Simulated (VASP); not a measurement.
# Au (Fm-3m) in VASP: relaxation of cell and atoms with PBEsol

Aim: the relaxation of cell and atoms of Au with PBEsol.

Everything below comes from runs of VASP 6.6.1. Logs are shortened: lines on timing, memory, paths and dates and some standing lists are left out, and cuts for length are marked.

**1. The cell of the first run**

Symmetry: Fm-3m, No. 225, cubic system. The conventional cell has a = 4.070 Å, b = 4.070 Å, c = 4.070 Å, α = 90.00°, β = 90.00°, γ = 90.00°. Within 3.8 Å of Au (site symmetry m-3m) lie 12 Au at 2.88 Å.

**2. Relaxation of cell and atoms, PBEsol**

The input, INCAR:

```
SYSTEM = Au
  ALGO = Normal
  EDIFF = 1E-7
  EDIFFG = -0.03
  ENCUT = 500
  GGA = PS
  GGA_COMPAT = .False.
  IBRION = 2
  ISIF = 3
  ISMEAR = 0
  LASPH = .True.
  LCHARG = .False.
  LREAL = .False.
  LWAVE = .False.
  NELM = 120
  NELMIN = 4
  NSW = 50
  PREC = Accurate
  SIGMA = 0.1
```

The input, KPOINTS:

```
k-points
0
Gamma
  6 6 6
  0 0 0
```

The input, POSCAR:

```
Au
1.0
    4.0700000000      0.0000000000      0.0000000000
    0.0000000000      4.0700000000      0.0000000000
    0.0000000000      0.0000000000      4.0700000000
Au
4
Direct
    0.0000000000      0.0000000000      0.0000000000
    0.0000000000      0.5000000000      0.5000000000
    0.5000000000      0.0000000000      0.5000000000
    0.5000000000      0.5000000000      0.0000000000
```

Potentials or basis: VASP PAW PBE potentials, release 64 (Au).

Launch:

```
$ cat potpaw_PBE.64/Au/POTCAR > POTCAR
$ mpirun -np 1 vasp_std > vasp.out
```

OUTCAR:

```text
SYSTEM = Au
   EDIFF = 1E-7
   EDIFFG = -0.03
   ENCUT = 500
   GGA = PS
   IBRION = 2
   ISIF = 3
   ISMEAR = 0
   LASPH = .True.
   LREAL = .False.
   NELM = 120
   NELMIN = 4
   NSW = 50
   PREC = Accurate

 ion  position               nearest neighbor table
   1  0.000  0.000  0.000-   2 2.88   3 2.88   4 2.88   2 2.88   3 2.88   2 2.88   4 2.88   2 2.88
                             3 2.88   4 2.88   3 2.88   4 2.88
   2  0.000  0.500  0.500-   1 2.88   3 2.88   4 2.88   1 2.88   4 2.88   1 2.88   3 2.88   1 2.88
                             3 2.88   4 2.88   4 2.88   3 2.88
   3  0.500  0.000  0.500-   1 2.88   2 2.88   4 2.88   1 2.88   4 2.88   2 2.88   4 2.88   4 2.88
                             1 2.88   2 2.88   1 2.88   2 2.88
   4  0.500  0.500  0.000-   1 2.88   2 2.88   3 2.88   2 2.88   3 2.88   1 2.88   3 2.88   3 2.88
                             1 2.88   2 2.88   2 2.88   1 2.88

  LATTYP: Found a simple cubic cell.
 ALAT       =     4.0700000000

  Lattice vectors:

 A1 = (   4.0700000000,   0.0000000000,   0.0000000000)
 A2 = (   0.0000000000,   4.0700000000,   0.0000000000)
 A3 = (   0.0000000000,   0.0000000000,   4.0700000000)

Analysis of symmetry for initial positions (statically):
=====================================================================
 Subroutine PRICEL returns following result:

  LATTYP: Found a face centered cubic cell.
 ALAT       =     4.0700000000

  Lattice vectors:

 A1 = (   2.0350000000,  -2.0350000000,   0.0000000000)
 A2 = (   2.0350000000,   0.0000000000,   2.0350000000)
 A3 = (   0.0000000000,  -2.0350000000,   2.0350000000)

   4 primitive cells build up your supercell.

 Routine SETGRP: Setting up the symmetry group for a
 simple cubic supercell.

 Subroutine GETGRP returns: Found 48 space group operations
 (whereof 48 operations were pure point group operations)
 out of a pool of 48 trial point group operations.

The static configuration has the point symmetry O_h .

Analysis of symmetry for dynamics (positions and initial velocities):
=====================================================================
 Subroutine PRICEL returns following result:

  LATTYP: Found a face centered cubic cell.
 ALAT       =     4.0700000000

  Lattice vectors:

 A1 = (   2.0350000000,  -2.0350000000,   0.0000000000)
 A2 = (   2.0350000000,   0.0000000000,   2.0350000000)
 A3 = (   0.0000000000,  -2.0350000000,   2.0350000000)

   4 primitive cells build up your supercell.

 Routine SETGRP: Setting up the symmetry group for a
 simple cubic supercell.

 Subroutine GETGRP returns: Found 48 space group operations
 (whereof 48 operations were pure point group operations)
 out of a pool of 48 trial point group operations.

The dynamic configuration has the point symmetry O_h .

 Subroutine INISYM returns: Found 48 space group operations
 (whereof 48 operations are pure point group operations),
 and found     4 'primitive' translations

----------------------------------------------------------------------------------------

                                     Primitive cell

  volume of cell :      16.8548

  direct lattice vectors                    reciprocal lattice vectors
     2.035000000 -2.035000000  0.000000000     0.245700246 -0.245700246 -0.245700246
     2.035000000  0.000000000  2.035000000     0.245700246  0.245700246  0.245700246
     0.000000000 -2.035000000  2.035000000    -0.245700246 -0.245700246  0.245700246

  length of vectors
     2.877924599  2.877924599  2.877924599     0.425565309  0.425565309  0.425565309

  position of ions in fractional coordinates (direct lattice)
     0.000000000  0.000000000  0.000000000

  ion indices of the primitive-cell ions
   primitive index   ion index
                 1           1

----------------------------------------------------------------------------------------

 KPOINTS: k-points

Automatic generation of k-mesh.
 Grid dimensions read from file:
 generate k-points for:    6    6    6

 Generating k-lattice:

  Cartesian coordinates                     Fractional coordinates (reciprocal lattice)
     0.040950041  0.000000000  0.000000000     0.166666667  0.000000000  0.000000000
     0.000000000  0.040950041  0.000000000     0.000000000  0.166666667  0.000000000
     0.000000000  0.000000000  0.040950041     0.000000000  0.000000000  0.166666667

  Length of vectors
     0.040950041  0.040950041  0.040950041

  Shift w.r.t. Gamma in fractional coordinates (k-lattice)
     0.000000000  0.000000000  0.000000000

 Subroutine IBZKPT returns following result:
 ===========================================

 Found     20 irreducible k-points:

 Following reciprocal coordinates:
            Coordinates               Weight
  0.000000  0.000000  0.000000      1.000000
  0.166667  0.000000  0.000000      6.000000
  0.333333  0.000000  0.000000      6.000000
  0.500000  0.000000  0.000000      3.000000
  0.166667  0.166667  0.000000     12.000000
  0.333333  0.166667  0.000000     24.000000
[... 12 lines left out ...]
  0.500000  0.500000  0.333333      6.000000
  0.500000  0.500000  0.500000      1.000000
   k-points           NKPTS =     20   k-points in BZ     NKDIM =     20   number of bands    NBANDS=     26
   number of dos      NEDOS =    301   number of ions     NIONS =      4
   total plane-waves  NPLWV =  27000
   dimension x,y,z NGX =    30 NGY =   30 NGZ =   30
   dimension x,y,z NGXF=    60 NGYF=   60 NGZF=   60
   ions per type =               4
   NGX,Y,Z   is equivalent  to a cutoff of  12.25, 12.25, 12.25 a.u.
   NGXF,Y,Z  is equivalent  to a cutoff of  24.51, 24.51, 24.51 a.u.
 SYSTEM =  Au
   PREC   = accura    normal or accurate (medium, high low for compatibility)
   ISTART =      0    job   : 0-new  1-cont  2-samecut
   ICHARG =      2    charge: 1-file 2-atom 10-const
   ISPIN  =      1    spin polarized calculation?
   LNONCOLLINEAR =      F non collinear calculations
   LSORBIT =      F    spin-orbit coupling
   LASPH  =      T    aspherical Exc in radial PAW
   ENCUT  =  500.0 eV  36.75 Ry    6.06 a.u.   7.42  7.42  7.42*2*pi/ulx,y,z
   NELM   =    120;   NELMIN=  4; NELMDL= -5     # of ELM steps
   EDIFF  = 0.1E-06   stopping-criterion for ELM
   LREAL  =      F    real-space projection
   EDIFFG = -.3E-01   stopping-criterion for IOM
   NSW    =     50    number of steps for IOM
   IBRION =      2    ionic relax: 0-MD 1-quasi-New 2-CG
   NFREE  =      1    steps in history (QN), initial steepest desc. (CG)
   ISIF   =      3    stress and relaxation
   ISYM   =      2    0-nonsym 1-usesym 2-fastsym
   POTIM  = 0.5000    time-step for ionic-motion
   TEBEG  =    0.0;   TEEND  =   0.0 temperature during run
   PSTRESS=    0.0 pullay stress
   NELECT =      44.0000    total number of electrons
   NUPDOWN=      -1.0000    fix difference up-down
   EMIN   =  10.00;   EMAX   =-10.00  energy-range for DOS
   EFERMI =   0.00;   METHOD = LEGACY
   ISMEAR =     0;   SIGMA  =   0.10  broadening in eV -4-tet -1-fermi 0-gaus
   EFERMI_NEDOS =   21; number of points for ismear=-14 and -15
   IALGO  =     38    algorithm
   IMIX   =      4    mixing-type and parameters
     AMIX     =   0.40;   BMIX     =  1.00
     AMIX_MAG =   1.60;   BMIX_MAG =  1.00
  volume/ion in A,a.u.               =      16.85       113.74
  Fermi-wavevector in a.u.,A,eV,Ry     =   1.420032  2.683470 27.436005  2.016489
  Thomas-Fermi vector in A             =   2.540990
   LORBIT       =      0    0 simple, 1 ext, 2 COOP (PROOUT), +10 PAW based schemes
   GGA     = PS    functional components
   LHFCALC =     F    Hartree Fock is set to
   AEXX    =    0.0000 exact exchange contribution
   IVDW    =     0    specifies the selected vdW correction
   LEPSILON=     F    determine dielectric tensor
   LRPA    =     F    only Hartree local field effects (RPA)
 conjugate gradient relaxation of ions
 non-spin polarized calculation
 Gauss-broadening in eV      SIGMA  =   0.10
  energy-cutoff  :      500.00
  volume of cell :       67.42
 maximum number of plane-waves:      1743
 NGX is ok and might be reduce to    30

--------------------------------------- Ionic step        1  -------------------------------------------

 number of electron      43.9999985 magnetization

 Free energy of the ion-electron system (eV)
  ---------------------------------------------------
  ext. energy  EPLUGINS =         0.00000000
  ---------------------------------------------------
  free energy    TOTEN  =       -15.67312571 eV

  energy without entropy =      -15.66231573  energy(sigma->0) =      -15.66772072

------------------------ aborting loop because EDIFF is reached ----------------------------------------

  FORCE on cell =-STRESS in cart. coord.  units (eV):
  Direction    XX          YY          ZZ          XY          YZ          ZX
  --------------------------------------------------------------------------------------
  -------------------------------------------------------------------------------------
  Total        0.6882429      0.6882429      0.6882429      0.0000000     -0.0000000      0.0000000
  in kB       16.3556993     16.3556993     16.3556993      0.0000000     -0.0000000      0.0000000
  external PRESSURE =      16.3556993 kB  Pullay stress =       0.0000000 kB
[... 61 lines left out ...]
  energy  without entropy=      -15.6564420895  energy(sigma->0) =      -15.66175168

--------------------------------------- Ionic step        3  -------------------------------------------

 number of electron      43.9999982 magnetization

 Free energy of the ion-electron system (eV)
  ---------------------------------------------------
  ext. energy  EPLUGINS =         0.00000000
  ---------------------------------------------------
  free energy    TOTEN  =       -15.67620504 eV

  energy without entropy =      -15.66546750  energy(sigma->0) =      -15.67083627

 E-fermi :   9.3295     XC(G=0): -12.8963

 val. band max:        9.2131363268   @ k =   0.3333   0.3333   0.0000
 cond. band min:       9.3859389691   @ k =   0.3333   0.3333   0.1667
 fundamental gap:      0.1728026423
 Fermi energy:         9.3295158786

 k-point     1 :       0.0000    0.0000    0.0000
  band No.  band energies     occupation
      1      -0.6306      2.00000
      2       2.2215      2.00000
      3       2.2215      2.00000
      4       2.2215      2.00000
      5       2.5446      2.00000
      6       2.5446      2.00000
[... 600 lines left out ...]
  FREE ENERGIE OF THE ION-ELECTRON SYSTEM (eV)
  ---------------------------------------------------
  free  energy   TOTEN  =       -15.6762050386 eV

  energy  without entropy=      -15.6654675025  energy(sigma->0) =      -15.67083627

 reached required accuracy - stopping structural energy minimisation
```

Run time: 62 s. Hardware: 1 thread of Intel Xeon (Emerald Rapids), shared host; peak memory 0.18 GiB.

Results:

| Item | Value |
| --- | --- |
| Free energy | -15.6762 eV |
| Relaxed volume | 17.01 Å³/atom |
| Relaxed cell | a = 4.082 Å, b = 4.082 Å, c = 4.082 Å, α = 90.00°, β = 90.00°, γ = 90.00° |
| Space group after relaxing (to 0.1 Å) | Fm-3m (No. 225) |
| Energy gained by relaxing | 0.8 meV/atom |
| Ionic steps | 3 |
| Pressure after relaxing | 0.0 GPa |
| Band gap on the k mesh | zero (bands 22 and 23 overlap by 2.16 eV) |

Step by step:
```
step  energy change (eV)  largest force (eV/Å)  pressure (GPa)  volume (Å³)
   1              0.0000                0.0000            1.64        67.42
   2              0.0061                0.0000           -2.66        69.11
   3             -0.0031                0.0000            0.00        68.03
```

Final structure:
```cif
data_structure
_symmetry_space_group_name_H-M 'P 1'
_symmetry_Int_Tables_number 1
_cell_length_a 4.0823
_cell_length_b 4.0823
_cell_length_c 4.0823
_cell_angle_alpha 90.000
_cell_angle_beta 90.000
_cell_angle_gamma 90.000
_cell_volume 68.03
loop_
_atom_site_label
_atom_site_type_symbol
_atom_site_fract_x
_atom_site_fract_y
_atom_site_fract_z
_atom_site_occupancy
Au1 Au 0.00000 0.00000 0.00000 1
Au2 Au 0.00000 0.50000 0.50000 1
Au3 Au 0.50000 0.00000 0.50000 1
Au4 Au 0.50000 0.50000 0.00000 1
```

Caveat: the PAW data sets were made with another functional, which shifts forces and pressure a little; spin-orbit coupling is left out, which moves the levels of the heavy elements.

The gap in the log of VASP goes by the Fermi energy; the results here count the filled bands.